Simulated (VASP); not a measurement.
# HgTe in VASP: a series of runs

The runs below take HgTe through single point, with LDA.

Everything below comes from runs of VASP 6.6.1. Logs are shortened: lines on timing, memory, paths and dates and some standing lists are left out, and cuts for length are marked.

### 1 The cell of the first run

It takes space group Cmcm (No. 63, orthorhombic). The conventional cell has a = 5.985 Å, b = 6.934 Å, c = 5.798 Å, α = 90.00°, β = 90.00°, γ = 90.00°. Hg (site symmetry m2m) has 6 Te at 3.02 to 3.87 Å and 2 Hg at 3.63 Å within 4.0 Å. Te (site symmetry m2m) has 6 Hg at 3.02 to 3.87 Å within 4.0 Å.

### 2 Single point, LDA

Contents of INCAR:

```
SYSTEM = HgTe
ALGO     = Normal         ! electronic algorithm
EDIFF    = 1E-6           ! SCF threshold, eV
ENCUT    = 520            ! plane-wave cutoff, eV
GGA      = CA             ! functional
ISIF     = 2              ! what is computed and relaxed
ISMEAR   = -1             ! smearing method
LASPH    = .TRUE.         ! aspherical terms in the spheres
LCHARG   = .FALSE.        ! write CHGCAR
LREAL    = .FALSE.        ! projectors in reciprocal space
LWAVE    = .FALSE.        ! write WAVECAR
NBANDS   = 26             ! bands
NELM     = 60             ! most SCF steps
PREC     = Accurate       ! precision mode
SIGMA    = 0.1            ! smearing width, eV
```

Contents of KPOINTS:

```
k-points
0
G
  4 4 4
  0 0 0
```

Contents of POSCAR:

```
HgTe
1.0
    2.9925180000     -3.4669290000      0.0000000000
    2.9925180000      3.4669290000      0.0000000000
    0.0000000000      0.0000000000      5.7981570000
Hg Te
2 2
Direct
    0.3430500000      0.6569500000      0.7500000000
    0.6569500000      0.3430500000      0.2500000000
    0.7848090000      0.2151910000      0.7500000000
    0.2151910000      0.7848090000      0.2500000000
```

Potentials or basis: VASP PAW LDA potentials, release 64 (Hg, Te).

The run is started by

```console
$ cat potpaw_LDA.64/Hg/POTCAR potpaw_LDA.64/Te/POTCAR > POTCAR
$ mpirun -np 1 vasp_std > vasp.out
```

OUTCAR:

```text
SYSTEM = HgTe
   EDIFF = 1E-6
   ENCUT = 520
   GGA = CA
   ISIF = 2
   ISMEAR = -1
   LASPH = .TRUE.
   LREAL = .FALSE.
   NELM = 60
   PREC = Accurate

 ion  position               nearest neighbor table
   1  0.343  0.657  0.750-   3 3.02   3 3.02   4 3.03   4 3.03   3 3.06   2 3.63   2 3.63
   2  0.657  0.343  0.250-   4 3.02   4 3.02   3 3.03   3 3.03   4 3.06   1 3.63   1 3.63
   3  0.785  0.215  0.750-   1 3.02   1 3.02   2 3.03   2 3.03   1 3.06
   4  0.215  0.785  0.250-   2 3.02   2 3.02   1 3.03   1 3.03   2 3.06

  LATTYP: Found a base centered orthorhombic cell.
 ALAT       =     5.9850360000
 B/A-ratio  =     1.1585323798
 C/A-ratio  =     0.9687756264

  Lattice vectors:

 A1 = (   2.9925180000,  -3.4669290000,   0.0000000000)
 A2 = (   2.9925180000,   3.4669290000,   0.0000000000)
 A3 = (   0.0000000000,   0.0000000000,   5.7981570000)

Analysis of symmetry for initial positions (statically):
=====================================================================
 Subroutine PRICEL returns:
 Original cell was already a primitive cell.

 Routine SETGRP: Setting up the symmetry group for a
 base centered orthorhombic supercell.

 Subroutine GETGRP returns: Found  8 space group operations
 (whereof  4 operations were pure point group operations)
 out of a pool of  8 trial point group operations.

The static configuration has the point symmetry C_2h.
 The point group associated with its full space group is D_2h.

Analysis of symmetry for dynamics (positions and initial velocities):
=====================================================================
 Subroutine PRICEL returns:
 Original cell was already a primitive cell.

 Routine SETGRP: Setting up the symmetry group for a
 base centered orthorhombic supercell.

 Subroutine GETGRP returns: Found  8 space group operations
 (whereof  4 operations were pure point group operations)
 out of a pool of  8 trial point group operations.

The dynamic configuration has the point symmetry C_2h.
 The point group associated with its full space group is D_2h.

 Subroutine INISYM returns: Found  8 space group operations
 (whereof  4 operations are pure point group operations),
 and found     1 'primitive' translations

----------------------------------------------------------------------------------------

                                     Primitive cell

  volume of cell :     120.3100

  direct lattice vectors                    reciprocal lattice vectors
     2.992518000 -3.466929000  0.000000000     0.167083373 -0.144219856  0.000000000
     2.992518000  3.466929000  0.000000000     0.167083373  0.144219856  0.000000000
     0.000000000  0.000000000  5.798157000     0.000000000  0.000000000  0.172468596

[... 86 lines left out ...]
   NSW    =      0    number of steps for IOM
   IBRION =     -1    ionic relax: 0-MD 1-quasi-New 2-CG
   NFREE  =      0    steps in history (QN), initial steepest desc. (CG)
   ISIF   =      2    stress and relaxation
   ISYM   =      2    0-nonsym 1-usesym 2-fastsym
   POTIM  = 0.5000    time-step for ionic-motion
   TEBEG  =    0.0;   TEEND  =   0.0 temperature during run
   PSTRESS=    0.0 pullay stress
   NELECT =      36.0000    total number of electrons
   NUPDOWN=      -1.0000    fix difference up-down
   EMIN   =  10.00;   EMAX   =-10.00  energy-range for DOS
   EFERMI =   0.00;   METHOD = LEGACY
   ISMEAR =    -1;   SIGMA  =   0.10  broadening in eV -4-tet -1-fermi 0-gaus
   EFERMI_NEDOS =   21; number of points for ismear=-14 and -15
   IALGO  =     38    algorithm
   IMIX   =      4    mixing-type and parameters
     AMIX     =   0.40;   BMIX     =  1.00
     AMIX_MAG =   1.60;   BMIX_MAG =  1.00
  volume/ion in A,a.u.               =      30.08       202.97
  Fermi-wavevector in a.u.,A,eV,Ry     =   1.094986  2.069223 16.313299  1.198994
  Thomas-Fermi vector in A             =   2.231301
   LORBIT       =      0    0 simple, 1 ext, 2 COOP (PROOUT), +10 PAW based schemes
   GGA     = CA    functional components
   LHFCALC =     F    Hartree Fock is set to
   AEXX    =    0.0000 exact exchange contribution
   IVDW    =     0    specifies the selected vdW correction
   LEPSILON=     F    determine dielectric tensor
   LRPA    =     F    only Hartree local field effects (RPA)
 non-spin polarized calculation
  energy-cutoff  :      520.00
  volume of cell :      120.31
 maximum number of plane-waves:      3256
 NGX is ok and might be reduce to    36
   NGX = 17   NGY = 17   NGZ = 21

 number of electron      36.0000001 magnetization

 Free energy of the ion-electron system (eV)
  ---------------------------------------------------
  ext. energy  EPLUGINS =         0.00000000
  ---------------------------------------------------
  free energy    TOTEN  =        -9.49964969 eV

  energy without entropy =       -9.44162055  energy(sigma->0) =       -9.47063512

 E-fermi :   3.6898     XC(G=0):  -9.8583

 val. band max:        3.6106953834   @ k =   0.2500   0.0000   0.2500
 cond. band min:       3.7170685243   @ k =   0.5000   0.2500   0.0000
 fundamental gap:      0.1063731409
 Fermi energy:         3.6898299023

 k-point     1 :       0.0000    0.0000    0.0000
  band No.  band energies     occupation
      1      -8.1683      2.00000
      2      -7.0703      2.00000
      3      -3.1408      2.00000
      4      -3.0462      2.00000
      5      -3.0152      2.00000
      6      -2.9626      2.00000
[... 598 lines left out ...]
     25      10.8347      0.00000
     26      10.8347      0.00000

------------------------ aborting loop because EDIFF is reached ----------------------------------------

  FORCE on cell =-STRESS in cart. coord.  units (eV):
  Direction    XX          YY          ZZ          XY          YZ          ZX
  --------------------------------------------------------------------------------------
  -------------------------------------------------------------------------------------
  Total       -3.6481884     -2.6516943     -3.9825945      0.0000000      0.0000000      0.0000000
  in kB      -48.5832036    -35.3128154    -53.0365162      0.0000000      0.0000000      0.0000000
  external PRESSURE =     -45.6441784 kB  Pullay stress =       0.0000000 kB

 VOLUME and BASIS-vectors are now :
 -----------------------------------------------------------------------------
  energy-cutoff  :      520.00
  volume of cell :      120.31
      direct lattice vectors                 reciprocal lattice vectors
     2.992518000 -3.466929000  0.000000000     0.167083373 -0.144219856  0.000000000
     2.992518000  3.466929000  0.000000000     0.167083373  0.144219856  0.000000000
     0.000000000  0.000000000  5.798157000     0.000000000  0.000000000  0.172468596

 POSITION                                       TOTAL-FORCE (eV/Angst)
 -----------------------------------------------------------------------------------
      2.99252      1.08827      4.34862         0.000000     -0.017193     -0.000000
      2.99252     -1.08827      1.44954         0.000000      0.017193      0.000000
      2.99252     -1.97483      4.34862         0.000000      0.209222      0.000000
      2.99252      1.97483      1.44954         0.000000     -0.209222     -0.000000
 -----------------------------------------------------------------------------------
    total drift:                               -0.000000      0.000000     -0.000000

  FREE ENERGIE OF THE ION-ELECTRON SYSTEM (eV)
  ---------------------------------------------------
  free  energy   TOTEN  =        -9.4996496935 eV

  energy  without entropy=       -9.4416205526  energy(sigma->0) =       -9.47063512
```

stdout:

```text
POSCAR found type information on POSCAR HgTe
 POSCAR found :  2 types and       4 ions
 scaLAPACK will be used
 LDA part: xc-table for (Slater(with rela. corr.)+CA(PZ))
 , standard interpolation
 POSCAR, INCAR and KPOINTS ok, starting setup
 FFT: planning ... GRIDC
 FFT: planning ... GRID_SOFT
 FFT: planning ... GRID
 WAVECAR not read
 entering main loop
```

Wall time 32 s (1 thread of Intel Xeon 6975P-C (Granite Rapids), shared host); peak memory 0.22 GiB.

What came out:

| Item | Value |
| --- | --- |
| Free energy | -9.4996 eV |
| Pressure | -4.6 GPa |
| Largest force | 0.209 eV/Å |
| Band gap on the k mesh | zero (band 18 reaches 4.03 eV, above the bottom of band 19 at 1.97 eV) |

Forces in eV/Å, atoms in the order of the input:
```
Hg   0.000 -0.017  0.000
Hg   0.000  0.017  0.000
Te   0.000  0.209  0.000
Te   0.000 -0.209  0.000
```

Levels at points of the mesh, in eV from the Fermi level:
```
           k point  band 16  band 17  band 18  band 19  band 20  band 21
(0.00, 0.00, 0.00)    -2.50    -1.00    -0.50    -0.38    -0.10     4.07
(0.50, 0.00, 0.00)    -1.90    -0.83    -0.52     1.39     2.43     2.88
(0.50, 0.50, 0.00)    -1.98    -1.81    -1.76    -1.72    -1.41     3.23
(0.00, 0.00, 0.50)    -1.80    -1.23    -1.23     1.40     1.40     4.74
(0.50, 0.00, 0.50)    -0.88     0.23     0.23     1.88     1.88     3.73
(0.50, 0.50, 0.50)    -3.10    -2.92    -2.92     2.04     2.04     5.50
```

Caveat: spin-orbit coupling is left out, which moves the levels of the heavy elements.

### 3 Single point, LDA

Contents of INCAR:

```
SYSTEM = HgTe
PREC = Accurate ; ENCUT = 520
EDIFF = 1E-6 ; ISMEAR = -1
SIGMA = 0.1 ; LREAL = .False.
LASPH = .True. ; NELM = 100
ALGO = Normal ; ISIF = 2
LWAVE = .False. ; LCHARG = .True.
LELF = .True. ; LVHAR = .True.
NBANDS = 26
```

Contents of KPOINTS:

```
regular mesh
0
Gamma
  4 4 4
  0 0 0
```

Edit POSCAR of step 2 so:

```diff
@@ -10,3 +10,3 @@
     0.6569500000      0.3430500000      0.2500000000
-    0.7848090000      0.2151910000      0.7500000000
+    0.7764548314      0.2068368314      0.7500000000
     0.2151910000      0.7848090000      0.2500000000
```

Potentials or basis: VASP PAW LDA potentials, release 64 (Hg, Te).

The run is started by

```console
$ cat potpaw_LDA.64/Hg/POTCAR potpaw_LDA.64/Te/POTCAR > POTCAR
$ mpirun -np 1 vasp_std > vasp.out
```

Run time: 46 s. Hardware: 1 thread of Intel Xeon 6975P-C (Granite Rapids), shared host; peak memory 0.24 GiB.

It converged, with:

* Free energy: -9.4962 eV
* Pressure: -4.5 GPa
* Largest force: 0.256 eV/Å
* Band gap on the k mesh: zero (band 18 reaches 4.03 eV, above the bottom of band 19 at 2.03 eV)

Forces in eV/Å, atoms in the order of the input:
```
Hg  -0.087 -0.020  0.000
Hg  -0.002  0.017  0.000
Te   0.141  0.214  0.000
Te  -0.052 -0.211  0.000
```

Stress tensor (GPa, compression positive):
```
-4.79 -0.02  0.00
-0.02 -3.54  0.00
 0.00  0.00 -5.30
```

Levels at points of the mesh, in eV from the Fermi level:
| k point | band 16 | band 17 | band 18 | band 19 | band 20 | band 21 |
| --- | --- | --- | --- | --- | --- | --- |
| (0.00, 0.00, 0.00) | -2.48 | -0.99 | -0.49 | -0.38 | -0.10 | 4.07 |
| (0.50, 0.00, 0.00) | -1.86 | -0.83 | -0.52 | 1.45 | 2.41 | 2.82 |
| (0.00, 0.50, 0.00) | -1.93 | -0.82 | -0.53 | 1.35 | 2.45 | 2.94 |
| (0.50, 0.50, 0.00) | -1.99 | -1.85 | -1.75 | -1.66 | -1.41 | 3.23 |
| (0.00, 0.00, 0.50) | -1.80 | -1.23 | -1.23 | 1.39 | 1.40 | 4.71 |
| (0.50, 0.00, 0.50) | -0.86 | 0.24 | 0.25 | 1.85 | 1.89 | 3.66 |
| (0.00, 0.50, 0.50) | -0.88 | 0.22 | 0.22 | 1.87 | 1.91 | 3.81 |
| (0.50, 0.50, 0.50) | -3.10 | -2.92 | -2.91 | 2.04 | 2.04 | 5.50 |

Caveat: spin-orbit coupling is left out, which moves the levels of the heavy elements.

### 4 Single point, LDA

Contents of INCAR:

```
PREC = Accurate
ENCUT = 520
EDIFF = 1E-6
ISMEAR = -1
SIGMA = 0.1
LREAL = F
LASPH = T
NELM = 100
ALGO = Normal
ISIF = 2
LWAVE = F
LCHARG = T
LELF = T
LVHAR = T
NBANDS = 26
```

Contents of KPOINTS:

```
Automatic mesh
0
Gamma
  4 4 4
```

Edit POSCAR of step 3 so:

```diff
@@ -10,3 +10,3 @@
     0.6569500000      0.3430500000      0.2500000000
-    0.7764548314      0.2068368314      0.7500000000
+    0.7806319157      0.2110139157      0.7500000000
     0.2151910000      0.7848090000      0.2500000000
```

The run is started by

```console
$ cat potpaw_LDA.64/Hg/POTCAR potpaw_LDA.64/Te/POTCAR > POTCAR
$ mpirun -np 1 vasp_std > vasp.out
```

Wall time 35 s (1 thread of Intel Xeon 6975P-C (Granite Rapids), shared host); peak memory 0.24 GiB.

Results (log left out):

```
Free energy            : -9.4988 eV
Pressure               : -4.6 GPa
Largest force          : 0.222 eV/Å
Band gap on the k mesh : zero (band 18 reaches 4.03 eV, above the bottom of band 19 at 1.99 eV)
```

Forces on the atoms (eV/Å):
```
Hg  -0.043 -0.018  0.000
Hg  -0.001  0.017  0.000
Te   0.070  0.210  0.000
Te  -0.026 -0.210  0.000
```

Stress tensor (GPa, compression positive):
```
-4.84 -0.01  0.00
-0.01 -3.53  0.00
 0.00  0.00 -5.30
```

Levels at points of the mesh, in eV from the Fermi level:
```
           k point  band 15  band 16  band 17  band 18  band 19  band 20  band 21  band 22
(0.00, 0.00, 0.00)    -2.63    -2.49    -1.00    -0.50    -0.38    -0.10     4.07     5.09
(0.50, 0.00, 0.00)    -2.41    -1.88    -0.83    -0.52     1.42     2.42     2.85     4.41
(0.00, 0.50, 0.00)    -2.37    -1.91    -0.82    -0.52     1.37     2.44     2.91     4.41
(0.50, 0.50, 0.00)    -2.05    -1.99    -1.82    -1.75    -1.70    -1.41     3.23     5.27
(0.00, 0.00, 0.50)    -1.80    -1.80    -1.23    -1.23     1.40     1.40     4.73     4.74
(0.50, 0.00, 0.50)    -0.87    -0.87     0.24     0.24     1.86     1.88     3.70     3.70
(0.00, 0.50, 0.50)    -0.88    -0.88     0.23     0.23     1.87     1.90     3.77     3.77
(0.50, 0.50, 0.50)    -3.10    -3.10    -2.92    -2.92     2.04     2.04     5.50     5.50
```

Caveat: spin-orbit coupling is left out, which moves the levels of the heavy elements.

### 5 Single point, LDA

Contents of INCAR:

```
PREC     = Accurate       # precision mode
ENCUT    = 520            # plane-wave cutoff, eV
EDIFF    = 1E-6           # SCF threshold, eV
ISMEAR   = -1             # smearing method
SIGMA    = 0.1            # smearing width, eV
LREAL    = F              # projectors in reciprocal space
LASPH    = T              # aspherical terms in the spheres
NELM     = 60             # most SCF steps
ALGO     = Normal         # electronic algorithm
ISIF     = 2              # what is computed and relaxed
LWAVE    = F              # write WAVECAR
LCHARG   = T              # write CHGCAR
GGA      = CA             # functional
LELF     = T              # ELF
LVHAR    = T            
NBANDS   = 26             # bands
```

Contents of KPOINTS:

```
regular mesh
0
Gamma
  4 4 4
```

Edit POSCAR of step 4 so:

```diff
@@ -10,3 +10,3 @@
     0.6569500000      0.3430500000      0.2500000000
-    0.7806319157      0.2110139157      0.7500000000
+    0.7889860843      0.2193680843      0.7500000000
     0.2151910000      0.7848090000      0.2500000000
```

The run is started by

```console
$ cat potpaw_LDA.64/Hg/POTCAR potpaw_LDA.64/Te/POTCAR > POTCAR
$ mpirun -np 1 vasp_std > vasp.out
```

Run time: 49 s. Hardware: 1 thread of Intel Xeon 6975P-C (Granite Rapids), shared host; peak memory 0.24 GiB.

Results (log left out):

```yaml
Free_energy: -9.4988 eV
Pressure: -4.6 GPa
Largest_force: 0.222 eV/Å
Band_gap_on_the_k_mesh: zero (band 18 reaches 4.03 eV, above the bottom of band 19 at 1.99 eV)
```

Forces on the atoms (eV/Å):
```
Hg   0.043 -0.018  0.000
Hg   0.001  0.017  0.000
Te  -0.070  0.210  0.000
Te   0.026 -0.210  0.000
```

Stress tensor (GPa, compression positive):
```
-4.84  0.01  0.00
 0.01 -3.53  0.00
 0.00  0.00 -5.30
```

Levels at points of the mesh, in eV from the Fermi level:
| k point | band 15 | band 16 | band 17 | band 18 | band 19 | band 20 | band 21 | band 22 |
| --- | --- | --- | --- | --- | --- | --- | --- | --- |
| (0.00, 0.00, 0.00) | -2.63 | -2.49 | -1.00 | -0.50 | -0.38 | -0.10 | 4.07 | 5.09 |
| (0.50, 0.00, 0.00) | -2.37 | -1.91 | -0.82 | -0.52 | 1.37 | 2.44 | 2.91 | 4.41 |
| (0.00, 0.50, 0.00) | -2.41 | -1.88 | -0.83 | -0.52 | 1.42 | 2.42 | 2.85 | 4.41 |
| (0.50, 0.50, 0.00) | -2.05 | -1.99 | -1.82 | -1.75 | -1.70 | -1.41 | 3.23 | 5.27 |
| (0.00, 0.00, 0.50) | -1.80 | -1.80 | -1.23 | -1.23 | 1.40 | 1.40 | 4.73 | 4.74 |
| (0.50, 0.00, 0.50) | -0.88 | -0.88 | 0.23 | 0.23 | 1.87 | 1.90 | 3.77 | 3.77 |
| (0.00, 0.50, 0.50) | -0.87 | -0.87 | 0.24 | 0.24 | 1.86 | 1.88 | 3.70 | 3.70 |
| (0.50, 0.50, 0.50) | -3.10 | -3.10 | -2.92 | -2.92 | 2.04 | 2.04 | 5.50 | 5.50 |

Caveat: spin-orbit coupling is left out, which moves the levels of the heavy elements.

### 6 Single point, LDA

Edit INCAR of step 5 so:

```diff
@@ -7,3 +7,3 @@
 LASPH    = T              # aspherical terms in the spheres
-NELM     = 60             # most SCF steps
+NELM     = 100            # most SCF steps
 ALGO     = Normal         # electronic algorithm
@@ -12,3 +12,2 @@
 LCHARG   = T              # write CHGCAR
-GGA      = CA             # functional
 LELF     = T              # ELF
```

Contents of KPOINTS:

```
Automatic mesh
0
Gamma
  4 4 4
```

Edit POSCAR of step 5 so:

```diff
@@ -10,3 +10,3 @@
     0.6569500000      0.3430500000      0.2500000000
-    0.7889860843      0.2193680843      0.7500000000
+    0.7931631686      0.2235451686      0.7500000000
     0.2151910000      0.7848090000      0.2500000000
```

Potentials or basis: VASP PAW LDA potentials, release 64 (Hg, Te).

The run is started by

```console
$ cat potpaw_LDA.64/Hg/POTCAR potpaw_LDA.64/Te/POTCAR > POTCAR
$ mpirun -np 1 vasp_std > vasp.out
```

It took 41 s on 1 thread of Intel Xeon 6975P-C (Granite Rapids), shared host; peak memory 0.24 GiB.

It converged, with:

* Free energy: -9.4962 eV
* Pressure: -4.5 GPa
* Largest force: 0.256 eV/Å
* Band gap on the k mesh: zero (band 18 reaches 4.03 eV, above the bottom of band 19 at 2.03 eV)

Forces in eV/Å, atoms in the order of the input:
```
Hg   0.087 -0.020  0.000
Hg   0.002  0.017  0.000
Te  -0.141  0.214  0.000
Te   0.052 -0.211  0.000
```

Stress tensor (GPa, compression positive):
```
-4.79  0.02  0.00
 0.02 -3.54  0.00
 0.00  0.00 -5.30
```

Levels at points of the mesh, in eV from the Fermi level:
| k point | band 14 | band 15 | band 16 | band 17 | band 18 | band 19 | band 20 | band 21 | band 22 | band 23 |
| --- | --- | --- | --- | --- | --- | --- | --- | --- | --- | --- |
| (0.00, 0.00, 0.00) | -2.71 | -2.63 | -2.48 | -0.99 | -0.49 | -0.38 | -0.10 | 4.07 | 5.09 | 6.14 |
| (0.50, 0.00, 0.00) | -3.79 | -2.35 | -1.93 | -0.82 | -0.53 | 1.35 | 2.45 | 2.94 | 4.41 | 5.08 |
| (0.00, 0.50, 0.00) | -3.85 | -2.43 | -1.86 | -0.83 | -0.52 | 1.45 | 2.41 | 2.82 | 4.41 | 4.91 |
| (0.50, 0.50, 0.00) | -4.01 | -2.05 | -1.99 | -1.85 | -1.75 | -1.66 | -1.41 | 3.23 | 5.27 | 6.88 |
| (0.00, 0.00, 0.50) | -3.63 | -1.80 | -1.80 | -1.23 | -1.23 | 1.39 | 1.40 | 4.71 | 4.74 | 5.03 |
| (0.50, 0.00, 0.50) | -5.37 | -0.89 | -0.88 | 0.22 | 0.22 | 1.87 | 1.91 | 3.81 | 3.81 | 4.52 |
| (0.00, 0.50, 0.50) | -5.33 | -0.87 | -0.86 | 0.24 | 0.25 | 1.85 | 1.89 | 3.66 | 3.67 | 4.55 |
| (0.50, 0.50, 0.50) | -4.43 | -3.10 | -3.10 | -2.92 | -2.91 | 2.04 | 2.04 | 5.50 | 5.50 | 6.81 |

Caveat: spin-orbit coupling is left out, which moves the levels of the heavy elements.
